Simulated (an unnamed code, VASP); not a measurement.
## ZnSe: VASP beside the unnamed code

File POSCAR:

```
ZnSe
1.0
    0.0000000000      2.8324206844      2.8607448912
    2.8324206844      0.0000000000      2.8607448912
    2.8324206844      2.8324206844      0.0000000000
Zn Se
1 1
Direct
    0.0000000000      0.0000000000      0.0000000000
    0.2500000000      0.2500000000      0.2500000000
```

INCAR.step1

```
SYSTEM = ZnSe
  ALGO = Normal
  EDIFF = 1E-4
  ENCUT = 520
  GGA = PE
  GGA_COMPAT = .False.
  ISMEAR = -1
  LASPH = .True.
  LCHARG = .False.
  LREAL = .False.
  LSORBIT = .True.
  LWAVE = .True.
  MAGMOM = 0 0 0 0 0 0
  NBANDS = 30
  NELM = 150
  PREC = Accurate
  SIGMA = 0.02
```

INCAR.step2

```
SYSTEM = ZnSe
  ALGO = Normal
  EDIFF = 1E-7
  ENCUT = 520
  GGA_COMPAT = .False.
  ISIF = 2
  ISMEAR = -1
  ISTART = 1
  LASPH = .True.
  LCHARG = .False.
  LMIXTAU = .True.
  LORBIT = 11
  LORBMOM = .True.
  LREAL = .False.
  LSORBIT = .True.
  LWAVE = .False.
  MAGMOM = 0 0 0 0 0 0
  METAGGA = R2SCAN
  NBANDS = 30
  NELM = 150
  PREC = Accurate
  SIGMA = 0.02
```

KPOINTS

```
k-points
0
Gamma
  8 8 8
  0 0 0
```

Input for the unnamed code:

```yaml
crystal:
  lattice:
    - [0.0, 2.8324206844, 2.8607448912]
    - [2.8324206844, 0.0, 2.8607448912]
    - [2.8324206844, 2.8324206844, 0.0]
  atoms:
    - { symbol: Zn, position: [0.0, 0.0, 0.0] }
    - { symbol: Se, position: [0.25, 0.25, 0.25] }
kpoints:
  mp_grid: { grid: [8, 8, 8] }
  band_path:
    path:
      - [0.0, 0.0, 0.0]
      - [-0.5, -0.5, 0.0]
      - [-0.375, -0.375, 0.25]
      - [-0.375, 0.0, 0.375]
      - [0.0, 0.0, 0.5]
      - [-0.5, -0.25, 0.25]
    npoints: 1
hamiltonian:
  xc: r2scan
scf:
  occupations: { method: fermi_dirac, width: 0.02 }
  n_extra_bands: 8
magnetization:
  noncollinear: true
  spin_orbit: true
output:
  forces: true
  stress: true
  eigenvalues: true
  write_density: true
  write_potential: true
  elf: true
  volumetric_format: npy
```

Change from the starting cell: uniaxial_z strain +1.0%.

Alike in both runs: task single point; functional r2SCAN; k mesh 8 × 8 × 8; occupations fermi-dirac, width 0.02 eV; non-collinear spin, spin-orbit coupling.

```csv
,VASP,unnamed code
version,VASP 6.6.1,unnamed code
potentials or method,"VASP PAW PBE potentials, release 64 (Zn, Se)","plane waves, PAW"
plane-wave cutoff (eV),520,500
valence electrons in the cell,18,28
```

|  | VASP | unnamed code | unnamed code less VASP |
| --- | --- | --- | --- |
| pressure (GPa) | -0.5 | -0.6 | -0.10 |
| traceless stress, the component that is largest in VASP (GPa) | -0.26 | -0.25 | +0.005 |

VASP's potentials were made for PBE, not for r2SCAN. VASP's potentials hold 18 valence electrons a cell and the unnamed code's 28, so a difference there can come from the potentials and not from the codes.

Cost of the runs:

|  | VASP | unnamed code |
| --- | --- | --- |
| wall time | not given | 6.3 s |
| run on | 1 core | 2 threads |
| processor | virtual AMD Turin | AMD EPYC 7R13 (Zen 3) |
| GPUs | none | 1 NVIDIA H100 GPU |
| launch command | `mpirun -np 1 vasp_ncl > vasp.out` | not recorded |

Each time is that of a single run on a host shared with other jobs, which can slow it. A run may also have computed things that aren't shown. The unnamed code was a development build.
